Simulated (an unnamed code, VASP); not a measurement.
**BN: VASP beside the unnamed code**

```
B N
1.0
     1.81300   -1.81300    0.00000
     1.81300    0.00000   -1.81300
     9.85008    9.85008    9.85008
B N
6 6
Direct
  0.66667 0.66667 0.04599
  0.00000 0.00000 0.65952
  0.33333 0.33333 0.16870
  0.66667 0.66667 0.41411
  0.00000 0.00000 0.29140
  0.33333 0.33333 0.53682
  0.66667 0.66667 0.32208
  0.00000 0.00000 0.19937
  0.33333 0.33333 0.44479
  0.66667 0.66667 0.69020
  0.00000 0.00000 0.56749
  0.33333 0.33333 0.07667
```

Alike in both runs: task single point; functional PBE; k mesh 10 × 10 × 2; occupations gaussian, width 0.05 eV; no spin polarisation.

|  | VASP | unnamed code |
| --- | --- | --- |
| version | VASP 6.6.1 | unnamed code |
| potentials or method | VASP PAW PBE potentials, release 64 (B, N) | scalar-relativistic, plane waves, PAW |
| plane-wave cutoff (eV) | 520 | 420 |
| valence electrons in the cell | 48 | 48 |

|  | VASP | unnamed code | unnamed code less VASP |
| --- | --- | --- | --- |
| gap on the k mesh at the Fermi level (eV) | none | none | - |
| pressure (GPa) | -2.5 | -2.6 | -0.18 |
| traceless stress, the component that is largest in VASP (GPa) | 1.90 | 1.93 | +0.037 |
| rms of the force components (eV/Å) | 0.806 | 0.801 | -0.0049 |

Atom by atom the forces differ by 0.006 eV/Å (rms over components). A gap of «none» marks a metal or a gap that the smearing closes. The functional is the same, so the differences come from potentials, cutoffs and numerics.

Cost of the runs:

- unnamed code: 12 s of wall time on 2 threads of an AMD EPYC 7R43 (Zen 3), started by `dft run input.yaml --threads 2 --pin off --max-ram 5120MiB --backend cpu --events-out ev --progress --plain --runs-dir out`.

Each run was timed once on a host shared with other jobs, which can slow it. A time includes anything else that the run computed. The unnamed code was a development build. These times show the scale of the cost.
